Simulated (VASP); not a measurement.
## Al4CoNi3: single point with PBE

The system is Al4CoNi3.

```
Al Co Ni
1.0
     5.90762    0.00000    0.00000
     0.00000    5.90762    0.00000
     0.00000    0.00000    2.95381
Al Co Ni
4 1 3
Direct
  0.25000 0.25000 0.50000
  0.25000 0.75000 0.50000
  0.75000 0.25000 0.50000
  0.75000 0.75000 0.50000
  0.00000 0.00000 0.00000
  0.00000 0.50000 0.00000
  0.50000 0.00000 0.00000
  0.50000 0.50000 0.00000
```

| Item | Value |
| --- | --- |
| Program | VASP 6.6.1 |
| Task | single point |
| Functional | PBE |
| Potentials or basis | VASP PAW PBE potentials, release 64 (Al, Co, Ni) |
| Cutoff | 520 eV |
| k mesh | 4 × 4 × 6 |
| Occupations | gaussian, width 0.1 eV |
| Spin | collinear spin, ferrimagnetic start |
| Starting moments | [0.0, 0.0, 0.0, 0.0, -3.0, 2.0, 2.0, 2.0] μB |

The pressure is -9.6 GPa and the largest force is 0.172 eV/Å. The net moment is -0.95 μB per cell. The site moments are Al -0.00; Co -0.74; Ni -0.09, -0.06 (each value once) μB and the valence electrons inside the program's atomic spheres are Al 0.76; Co 8.26; Ni 9.34.

Forces on the atoms (eV/Å):
```
Al  -0.121 -0.121  0.000
Al  -0.121  0.121  0.000
Al   0.121 -0.121  0.000
Al   0.121  0.121  0.000
Co   0.000  0.000  0.000
Ni   0.000  0.000  0.000
Ni   0.000  0.000  0.000
Ni   0.000  0.000  0.000
```

Stress tensor (GPa, compression positive):
```
-9.37  0.00  0.00
 0.00 -9.37  0.00
 0.00  0.00 -9.99
```

Levels at points of the mesh, in eV from the Fermi level:
Spin up:
```csv
k point,band 21,band 22,band 23,band 24,band 25,band 26,band 27,band 28,band 29,band 30
"(0.00, 0.00, 0.00)",-1.38,-1.09,-0.80,-0.71,-0.71,-0.39,0.18,1.65,2.35,5.23
"(0.50, 0.00, 0.00)",-1.38,-1.24,-0.85,-0.71,-0.63,0.04,0.77,1.18,4.43,4.66
"(0.50, 0.50, 0.00)",-1.63,-1.52,-0.85,-0.85,0.97,1.03,1.03,1.69,2.38,2.38
"(0.00, 0.00, 0.50)",-0.95,-0.92,-0.91,-0.70,-0.37,0.27,1.67,1.70,2.12,2.12
"(0.50, 0.00, 0.50)",-0.92,-0.64,-0.60,-0.21,-0.21,-0.06,0.00,0.40,1.56,2.01
"(0.50, 0.50, 0.50)",-1.10,-1.02,-0.79,-0.79,-0.53,-0.53,-0.43,0.67,4.98,4.99
```
Spin down:
```csv
k point,band 22,band 23,band 24,band 25,band 26,band 27,band 28,band 29,band 30,band 31
"(0.00, 0.00, 0.00)",-1.33,-1.11,-1.11,-1.00,-0.68,-0.63,1.42,2.22,5.23,5.23
"(0.50, 0.00, 0.00)",-1.44,-1.29,-1.12,-0.73,-0.66,0.70,0.78,4.43,4.57,4.67
"(0.50, 0.50, 0.00)",-1.71,-1.30,-1.30,0.92,0.96,0.96,1.09,2.34,2.34,2.51
"(0.00, 0.00, 0.50)",-1.03,-1.01,-0.98,-0.94,-0.60,1.36,1.47,2.12,2.12,2.12
"(0.50, 0.00, 0.50)",-0.98,-0.75,-0.57,-0.22,-0.21,-0.20,-0.18,1.51,1.70,2.28
"(0.50, 0.50, 0.50)",-1.10,-1.00,-1.00,-0.65,-0.65,-0.56,-0.34,4.94,4.99,5.12
```

Run time: 4 min on 1 thread of Intel Xeon 8481C, with other jobs on the host, peak memory 0.36 GiB.

Caveat: the cell stands under tension.
